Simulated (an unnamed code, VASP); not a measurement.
# One calculation of MgO, two programs

POSCAR

```
MgO
1.0
    3.3210994004      0.0000000000      0.0000000000
   -1.6605497002      2.8761564492      0.0000000000
    0.0000000000      0.0000000000      5.0847099375
Mg O
2 2
Direct
    0.3333333333      0.6666666667     -0.0095101543
    0.6666666667      0.3333333333      0.4904898457
    0.3333333333      0.6666666667      0.3845101543
    0.6666666667      0.3333333333      0.8845101543
```

The input INCAR.step1:

```
ALGO = Normal
EDIFF = 1E-5
ENCUT = 520
GGA = PE
ISIF = 2
ISMEAR = 0
LASPH = True
LCHARG = False
LREAL = False
LWAVE = True
NBANDS = 16
NELM = 60
PREC = Accurate
SIGMA = 0.01
```

The input INCAR.step2:

```
ALGO = Normal
EDIFF = 1E-7
ENCUT = 520
GGA = PE
HFSCREEN = 0.2079
ISIF = 2
ISMEAR = 0
ISTART = 1
LASPH = True
LCHARG = False
LHFCALC = True
LREAL = False
LWAVE = False
NBANDS = 16
NELM = 60
PREC = Accurate
PRECFOCK = Normal
SIGMA = 0.01
```

File KPOINTS:

```
k-points
0
Gamma
  6 6 4
```

Input for the unnamed code:

```yaml
crystal:
  lattice:
    - [3.3210994004, 0.0, 0.0]
    - [-1.6605497002, 2.8761564492, 0.0]
    - [0.0, 0.0, 5.0847099375]
  atoms:
    - { symbol: Mg, position: [0.3333333333, 0.6666666667, -0.0095101543] }
    - { symbol: Mg, position: [0.6666666667, 0.3333333333, 0.4904898457] }
    - { symbol: O, position: [0.3333333333, 0.6666666667, 0.3845101543] }
    - { symbol: O, position: [0.6666666667, 0.3333333333, 0.8845101543] }
kpoints:
  mp_grid: { grid: [6, 6, 4] }
  band_path:
    path:
      - [0.0, 0.0, 0.0]
      - [0.5, 0.0, 0.0]
      - [0.3333333333, 0.3333333333, 0.0]
      - [0.0, 0.0, 0.5]
      - [0.5, 0.0, 0.5]
      - [0.3333333333, 0.3333333333, 0.5]
    npoints: 1
hamiltonian:
  xc: hse06
scf:
  occupations: { method: fixed }
  n_extra_bands: 5
output:
  forces: true
  stress: true
  eigenvalues: true
```

Change from the starting cell: hydrostatic strain +1.0%.

Alike in both runs: task single point; functional HSE06; k mesh 6 × 6 × 4; no spin polarisation.

|  | VASP | unnamed code |
| --- | --- | --- |
| version | VASP 6.6.1 | unnamed code |
| potentials or method | VASP PAW PBE potentials, release 64 (Mg, O) | plane waves, PAW |
| plane-wave cutoff (eV) | 520 | 420 |
| occupations | gaussian, width 0.01 eV | fixed |
| valence electrons in the cell | 16 | 32 |

```csv
,VASP,unnamed code,unnamed code less VASP
gap on the k mesh at the Fermi level (eV),4.95,4.98,+0.030
pressure (GPa),-3.7,-3.6,+0.12
"traceless stress, the component that is largest in VASP (GPa)",0.62,0.59,-0.026
rms of the force components (eV/Å),0.003,0.004,+0.0005
```

Atom by atom the forces differ by 0.000 eV/Å (rms over components). VASP's potentials hold 16 valence electrons a cell and the unnamed code's 32, so a difference there can come from the potentials and not from the codes. The unnamed code's warnings: stress exchange threshold loose, stress scf threshold loose.

Time and hardware:

- unnamed code: 12 s of wall time on 1 NVIDIA H100 GPU, with 2 threads of an AMD EPYC 7R13 (Zen 3).

Each time is that of a single run on a host shared with other jobs, which can slow it. A run may also have computed things that aren't shown. The unnamed code was a development build. These times show the scale of the cost.
